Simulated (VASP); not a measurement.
# Pd (Fm-3m) in VASP: single point with LDA

Aim: the single point of Pd with LDA.

Program: VASP 6.6.1. These are calculated values, not measurements. Logs are shortened: lines on timing, memory, paths and dates and some standing lists are left out, and cuts for length are marked.

## 1. The cell of the first run

Symmetry: Fm-3m, No. 225, cubic system. Conventional cell: a = 3.800 Å, b = 3.800 Å, c = 3.800 Å, α = 90.00°, β = 90.00°, γ = 90.00°. Within 3.5 Å of Pd (site symmetry m-3m) lie 12 Pd at 2.69 Å.

## 2. Single point, LDA (13.72 Å³/atom)

Input file INCAR:

```
PREC = Accurate
ENCUT = 500
EDIFF = 1E-6
ISMEAR = 0
SIGMA = 0.1
LREAL = F
LASPH = T
NELM = 120
ALGO = Normal
ISIF = 2
LWAVE = F
LCHARG = T
GGA = CA
LELF = T
LVHAR = T
NBANDS = 11
GGA_COMPAT = F
```

Input file KPOINTS:

```
Automatic mesh
0
Gamma
  18 18 18
```

Input file POSCAR:

```
Pd
1.0
    0.0000000000      1.8999791036      1.8999791036
    1.8999791036      0.0000000000      1.8999791036
    1.8999791036      1.8999791036      0.0000000000
Pd
1
Direct
    0.0000000000      0.0000000000      0.0000000000
```

Potentials or basis: VASP PAW LDA potentials, release 64 (Pd).

The run is started by

```
> cat potpaw_LDA.64/Pd/POTCAR > POTCAR
> mpirun -np 1 vasp_std > vasp.out
```

OUTCAR:

```text
PREC = Accurate
   ENCUT = 500
   EDIFF = 1E-6
   ISMEAR = 0
   LREAL = F
   LASPH = T
   NELM = 120
   ISIF = 2
   GGA = CA

 ion  position               nearest neighbor table
   1  0.000  0.000  0.000-

  LATTYP: Found a face centered cubic cell.
 ALAT       =     3.7999582072

  Lattice vectors:

 A1 = (   0.0000000000,   1.8999791036,   1.8999791036)
 A2 = (   1.8999791036,   0.0000000000,   1.8999791036)
 A3 = (   1.8999791036,   1.8999791036,   0.0000000000)

Analysis of symmetry for initial positions (statically):
=====================================================================
 Subroutine PRICEL returns:
 Original cell was already a primitive cell.

 Routine SETGRP: Setting up the symmetry group for a
 face centered cubic supercell.

 Subroutine GETGRP returns: Found 48 space group operations
 (whereof 48 operations were pure point group operations)
 out of a pool of 48 trial point group operations.

The static configuration has the point symmetry O_h .

Analysis of symmetry for dynamics (positions and initial velocities):
=====================================================================
 Subroutine PRICEL returns:
 Original cell was already a primitive cell.

 Routine SETGRP: Setting up the symmetry group for a
 face centered cubic supercell.

 Subroutine GETGRP returns: Found 48 space group operations
 (whereof 48 operations were pure point group operations)
 out of a pool of 48 trial point group operations.

The dynamic configuration has the point symmetry O_h .

 Subroutine INISYM returns: Found 48 space group operations
 (whereof 48 operations are pure point group operations),
 and found     1 'primitive' translations

----------------------------------------------------------------------------------------

                                     Primitive cell

  volume of cell :      13.7175

  direct lattice vectors                    reciprocal lattice vectors
     0.000000000  1.899979104  1.899979104    -0.263160789  0.263160789  0.263160789
     1.899979104  0.000000000  1.899979104     0.263160789 -0.263160789  0.263160789
     1.899979104  1.899979104  0.000000000     0.263160789  0.263160789 -0.263160789

  length of vectors
     2.686976217  2.686976217  2.686976217     0.455807857  0.455807857  0.455807857

  position of ions in fractional coordinates (direct lattice)
     0.000000000  0.000000000  0.000000000

  ion indices of the primitive-cell ions
   primitive index   ion index
[... 73 lines left out ...]
   EDIFF  = 0.1E-05   stopping-criterion for ELM
   LREAL  =      F    real-space projection
   EDIFFG = 0.1E-04   stopping-criterion for IOM
   NSW    =      0    number of steps for IOM
   IBRION =     -1    ionic relax: 0-MD 1-quasi-New 2-CG
   NFREE  =      0    steps in history (QN), initial steepest desc. (CG)
   ISIF   =      2    stress and relaxation
   ISYM   =      2    0-nonsym 1-usesym 2-fastsym
   POTIM  = 0.5000    time-step for ionic-motion
   TEBEG  =    0.0;   TEEND  =   0.0 temperature during run
   PSTRESS=    0.0 pullay stress
   NELECT =      10.0000    total number of electrons
   NUPDOWN=      -1.0000    fix difference up-down
   EMIN   =  10.00;   EMAX   =-10.00  energy-range for DOS
   EFERMI =   0.00;   METHOD = LEGACY
   ISMEAR =     0;   SIGMA  =   0.10  broadening in eV -4-tet -1-fermi 0-gaus
   EFERMI_NEDOS =   21; number of points for ismear=-14 and -15
   IALGO  =     38    algorithm
   IMIX   =      4    mixing-type and parameters
     AMIX     =   0.40;   BMIX     =  1.00
     AMIX_MAG =   1.60;   BMIX_MAG =  1.00
  volume/ion in A,a.u.               =      13.72        92.57
  Fermi-wavevector in a.u.,A,eV,Ry     =   1.473384  2.784292 29.536357  2.170861
  Thomas-Fermi vector in A             =   2.588284
   LORBIT       =      0    0 simple, 1 ext, 2 COOP (PROOUT), +10 PAW based schemes
   GGA     = CA    functional components
   LHFCALC =     F    Hartree Fock is set to
   AEXX    =    0.0000 exact exchange contribution
   IVDW    =     0    specifies the selected vdW correction
   LEPSILON=     F    determine dielectric tensor
   LRPA    =     F    only Hartree local field effects (RPA)
 non-spin polarized calculation
 Gauss-broadening in eV      SIGMA  =   0.10
  energy-cutoff  :      500.00
  volume of cell :       13.72
 maximum number of plane-waves:       360
   NGX =  9   NGY =  9   NGZ =  9

 number of electron      10.0000002 magnetization

 Free energy of the ion-electron system (eV)
  ---------------------------------------------------
  ext. energy  EPLUGINS =         0.00000000
  ---------------------------------------------------
  free energy    TOTEN  =        -6.49274017 eV

  energy without entropy =       -6.48221280  energy(sigma->0) =       -6.48747649

 E-fermi :  10.8989     XC(G=0): -13.9649

 val. band max:       10.8980768096   @ k =  -0.4444   0.3889   0.1111
 cond. band min:      10.9047963050   @ k =   0.5000   0.1111   0.0000
 fundamental gap:      0.0067194954
 Fermi energy:        10.8989476191

 k-point     1 :       0.0000    0.0000    0.0000
  band No.  band energies     occupation
      1       3.0725      2.00000
      2       7.6673      2.00000
      3       7.6673      2.00000
      4       7.6673      2.00000
      5       9.5198      2.00000
      6       9.5198      2.00000
      7      28.0174      0.00000
      8      33.1605      0.00000
      9      33.1605      0.00000
     10      33.1605      0.00000
     11      36.3887      0.00000
[... 309 lines left out ...]
 k-point    24 :      -0.2222    0.0556    0.0000
  band No.  band energies     occupation
      1       4.8675      2.00000
      2       7.4104      2.00000
      3       8.0346      2.00000
      4       8.0738      2.00000
      5       9.3675      2.00000
      6       9.9672      2.00000
      7      26.3598      0.00000
      8      29.3296      0.00000
      9      33.8558      0.00000
     10      36.0052      0.00000
     11      36.5865      0.00000

 [... further k-points ...]
[... 5 lines left out ...]
  --------------------------------------------------------------------------------------
  -------------------------------------------------------------------------------------
  Total        0.6793021      0.6793021      0.6793021      0.0000000      0.0000000      0.0000000
  in kB       79.3408900     79.3408900     79.3408900      0.0000000      0.0000000      0.0000000
  external PRESSURE =      79.3408900 kB  Pullay stress =       0.0000000 kB

 VOLUME and BASIS-vectors are now :
 -----------------------------------------------------------------------------
  energy-cutoff  :      500.00
  volume of cell :       13.72
      direct lattice vectors                 reciprocal lattice vectors
     0.000000000  1.899979104  1.899979104    -0.263160789  0.263160789  0.263160789
     1.899979104  0.000000000  1.899979104     0.263160789 -0.263160789  0.263160789
     1.899979104  1.899979104  0.000000000     0.263160789  0.263160789 -0.263160789

 POSITION                                       TOTAL-FORCE (eV/Angst)
 -----------------------------------------------------------------------------------
      0.00000      0.00000      0.00000         0.000000      0.000000      0.000000
 -----------------------------------------------------------------------------------
    total drift:                                0.000000      0.000000      0.000000

  FREE ENERGIE OF THE ION-ELECTRON SYSTEM (eV)
  ---------------------------------------------------
  free  energy   TOTEN  =        -6.4927401736 eV

  energy  without entropy=       -6.4822128004  energy(sigma->0) =       -6.48747649
```

Wall time 20 s (1 thread of Intel Xeon 8481C, shared host); peak memory 0.14 GiB.

Results:

* Free energy: -6.4927 eV
* Pressure: 7.9 GPa
* Band gap on the k mesh: zero (bands 5 and 6 overlap by 1.80 eV)

Levels at points of the mesh, in eV from the Fermi level:
| k point | band 3 | band 4 | band 5 | band 6 | band 7 | band 8 |
| --- | --- | --- | --- | --- | --- | --- |
| (0.00, 0.00, 0.00) | -3.23 | -3.23 | -1.38 | -1.38 | 17.12 | 22.26 |
| (0.50, 0.00, 0.00) | -3.28 | -0.02 | -0.02 | 0.77 | 7.85 | 16.51 |
| (0.50, 0.50, 0.00) | -0.04 | 0.34 | 0.34 | 3.24 | 11.50 | 13.45 |

Caveat: the cell stands under pressure.
